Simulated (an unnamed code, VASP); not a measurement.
# Te in VASP and in the unnamed code

File INCAR:

```
  PREC = Accurate
  ENCUT = 520
  EDIFF = 1E-7
  ISMEAR = -1
  SIGMA = 0.1
  LREAL = F
  LASPH = T
  NELM = 100
  ALGO = Normal
  ISIF = 2
  LWAVE = F
  LCHARG = F
  NBANDS = 9
```

File KPOINTS:

```
Automatic mesh
0
Gamma
  15 15 15
```

POSCAR

```
Te
1.0
   -1.8824012020      1.8824012020      1.8824012020
    1.8824012020     -1.8824012020      1.8824012020
    1.8824012020      1.8824012020     -1.8824012020
Te
1
Direct
    0.0000000000      0.0000000000      0.0000000000
```

Input for the unnamed code:

```yaml
crystal:
  lattice:
    - [-1.882401202, 1.882401202, 1.882401202]
    - [1.882401202, -1.882401202, 1.882401202]
    - [1.882401202, 1.882401202, -1.882401202]
  atoms:
    - { symbol: Te, position: [0.0, 0.0, 0.0] }
kpoints:
  mp_grid: { grid: [15, 15, 15] }
  band_path:
    path:
      - [0.0, 0.0, 0.0]
      - [0.5, -0.5, 0.5]
      - [0.0, 0.0, 0.5]
      - [0.0, 0.0, 0.0]
      - [0.25, 0.25, 0.25]
      - [0.5, -0.5, 0.5]
      - [0.25, 0.25, 0.25]
      - [0.0, 0.0, 0.5]
    npoints: 14
scf:
  occupations: { method: fermi_dirac, width: 0.1 }
hamiltonian:
  xc: lda
  pseudopotentials: { kind: all_electron, lapw: { basis_error: 0.001 } }
output:
  forces: true
  stress: true
  eigenvalues: true
  populations: true
  dos: { projected: true, de: 0.2, e_range: [-14, 8] }
```

Alike in both runs: task single point; functional LDA; k mesh 15 × 15 × 15; occupations fermi-dirac, width 0.1 eV; no spin polarisation.

|  | VASP | unnamed code |
| --- | --- | --- |
| version | VASP 6.6.1 | unnamed code |
| potentials or method | VASP PAW LDA potentials, release 64 (Te), cutoff 520 eV | all-electron LAPW, scalar-relativistic |

```tsv
	VASP	unnamed code	unnamed code less VASP
pressure (GPa)	0.0	0.0	-0.01
```

LDA's correlation is that of Perdew and Zunger in VASP and of Perdew and Wang (1992) in the unnamed code. The unnamed code ran all-electron here, and VASP with PAW potentials.

Spin-orbit coupling is off throughout.

Run times:

|  | VASP | unnamed code |
| --- | --- | --- |
| wall time | not given | 10 s |
| run on | 1 core | 1 thread |
| processor | AMD EPYC 7R43 (Zen 3) | Arm Neoverse V1 |
| launch command | `mpirun -np 1 vasp_std > vasp.out` | `dft run input.yaml --threads 1 --pin off --max-ram 2048MiB --backend cpu --events-out ev --progress --plain --runs-dir out` |

Each run was timed once on a shared host, so it is rough. A time includes anything else that the run computed. The unnamed code was a development build. These times show the scale of the cost.
